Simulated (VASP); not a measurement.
The system is CuF3.

```
CELL_PARAMETERS angstrom
3.71933 0.00000 0.00000
0.00000 3.71933 0.00000
0.00000 0.00000 3.71933
ATOMIC_POSITIONS crystal
Cu 0.00000 0.00000 0.00000
F 0.50000 0.00000 0.00000
F 0.00000 0.50000 0.00000
F 0.00000 0.00000 0.50000
```

Base run:

```yaml
Program: VASP 6.6.1
Functional: PBE
Potentials_or_basis: VASP PAW PBE potentials, release 64 (Cu, F)
Cutoff: 600 eV
k_mesh: 5 × 5 × 5
Occupations: fermi-dirac, width 0.0706 eV
Spin: collinear spin
Starting_moments: "[0.74, 0.1, 0.1, 0.1] μB"
Hubbard_terms: Cu d U = 5.13 eV
```

Its results: pressure 5.0 GPa; net moment 1.12 μB per cell; site moments Cu +0.81; F +0.10 μB.

**Question.** The run is repeated on the same cell with these changes: dispersion from none to D3(BJ). What comes out?

**Answer.** Pressure 3.6 GPa; net moment 1.12 μB per cell; site moments Cu +0.81; F +0.10 μB.

Dispersion adds attraction, which lowers the pressure at fixed volume and, as a term added to the energy, leaves the levels alone.

Caveats: the cell stands under pressure; a cell with one magnetic atom can't hold antiferromagnetic order, which such compounds often take.

Wall time of the runs with 4 atoms in the input: PBE+U single point, 30 s on one MPI rank of Intel Xeon 8481C; PBE+D3(BJ)+U single point, 37 s on one MPI rank of Intel Xeon (Emerald Rapids). Launch command: `mpirun -np 1 vasp_std > vasp.out`. Each time covers all that its run computed. The hosts were shared with other jobs.
